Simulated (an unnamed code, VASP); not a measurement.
## One calculation of TiCo, two programs

```
CELL_PARAMETERS angstrom
2.98547 0.00000 0.00000
0.00000 2.98547 0.00000
0.00000 0.00000 2.98547
ATOMIC_POSITIONS crystal
Ti 0.50000 0.50000 0.50000
Co 0.00000 0.00000 0.00000
```

Alike in both runs: functional PBE; k mesh 14 × 14 × 14; occupations gaussian, width 0.1 eV; collinear spin.

The unnamed code relaxed the structure, and its values are those at the end. VASP's run is a single point on that final structure, the one shown.

|  | VASP | unnamed code |
| --- | --- | --- |
| version | VASP 6.6.1 | unnamed code |
| potentials or method | VASP PAW PBE potentials, release 64 (Ti_sv, Co) | scalar-relativistic, plane waves, PAW |
| plane-wave cutoff (eV) | 600 | 420 |
| valence electrons in the cell | 21 | 29 |

```tsv
	VASP	unnamed code	unnamed code less VASP
gap on the k mesh at the Fermi level (eV)	none	none	-
pressure (GPa)	-0.5	0.0	+0.48
net moment per atom (μB)	0.44	0.44	+0.005
size of the moment on the site where the two differ most (μB)	0.95	0.99	+0.034
```

Site moments also hang on the region over which each program counts them. A gap of «none» marks a metal or a gap that the smearing closes. VASP's potentials hold 21 valence electrons a cell and the unnamed code's 29, so a difference there can come from the potentials and not from the codes.
